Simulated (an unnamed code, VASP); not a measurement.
**Ta3N in VASP and in the unnamed code**

Contents of INCAR:

```
SYSTEM = Ta3N
  PREC = Accurate
  ENCUT = 700
  EDIFF = 1E-6
  ISMEAR = 0
  SIGMA = 0.1
  LREAL = .FALSE.
  LASPH = .TRUE.
  NELM = 200
  ALGO = Normal
  ISIF = 2
  LWAVE = .FALSE.
  LCHARG = .TRUE.
  ISPIN = 2
  MAGMOM = 1 1 1 0
  LORBIT = 11
  LMAXMIX = 4
  GGA = PE
  LELF = .TRUE.
  LVHAR = .TRUE.
  NBANDS = 34
  GGA_COMPAT = .FALSE.
```

Contents of KPOINTS:

```
regular mesh
0
G
  6 6 6
  0 0 0
```

POSCAR

```
Ta3N
1.0
    5.3770105764      0.0000000000      0.0000000000
   -2.6885052882      4.6566277556      0.0000000000
    0.0000000000      0.0000000000      2.8367002139
Ta N
3 1
Direct
    0.6412711815      0.0000000000      0.5000000000
    0.0000000000      0.6412711815      0.5000000000
    0.3587288185      0.3587288185      0.5000000000
    0.0000000000      0.0000000000      0.5000000000
```

Input for the unnamed code:

```yaml
crystal:
  lattice:
    - [5.3770105764, 0.0, 0.0]
    - [-2.6885052882, 4.6566277556, 0.0]
    - [0.0, 0.0, 2.8367002139]
  atoms:
    - { symbol: Ta, position: [0.6412711815, 0.0, 0.5], spin: 1.0 }
    - { symbol: Ta, position: [0.0, 0.6412711815, 0.5], spin: 1.0 }
    - { symbol: Ta, position: [0.3587288185, 0.3587288185, 0.5], spin: 1.0 }
    - { symbol: "N", position: [0.0, 0.0, 0.5] }
basis:
  ecutwfc: 420
kpoints:
  mp_grid: { grid: [6, 6, 6] }
hamiltonian:
  xc: pbe
scf:
  occupations: { method: gaussian, width: 0.1 }
  lower_state_search: "off"
output:
  forces: true
  stress: true
  eigenvalues: true
  populations: true
magnetization:
  spin_polarized: true
```

Alike in both runs: task single point; functional PBE; k mesh 6 × 6 × 6; occupations gaussian, width 0.1 eV; collinear spin.

```csv
,VASP,unnamed code
version,VASP 6.6.1,unnamed code
potentials or method,"VASP PAW PBE potentials, release 64 (Ta_sv_GW, N)","scalar-relativistic, plane waves, PAW"
plane-wave cutoff (eV),700,420
valence electrons in the cell,44,44
```

```csv
,VASP,unnamed code,unnamed code less VASP
gap on the k mesh at the Fermi level (eV),none,none,-
pressure (GPa),0.1,0.2,+0.11
"traceless stress, the component that is largest in VASP (GPa)",-0.26,-0.03,+0.233
rms of the force components (eV/Å),0.037,0.007,-0.0300
net moment per atom (μB),0.00,0.00,0.000
```

Atom by atom the forces differ by 0.030 eV/Å (rms over components). A gap of «none» marks a metal or a gap that the smearing closes. The unnamed code's warnings: seeded moment not kept.

The k mesh is coarse, so the values compare programs but aren't converged. Spin-orbit coupling is off throughout.

Time and hardware:

- unnamed code: 13 s of wall time on 1 thread of an Intel Xeon Platinum 8488C (Sapphire Rapids), started by `dft run input.yaml --threads 1 --pin off --max-ram 2560MiB --backend cpu --events-out ev --progress --plain --runs-dir out`.

Each run was timed once on a host shared with other jobs, which can slow it. A time includes anything else that the run computed. The unnamed code was a development build.
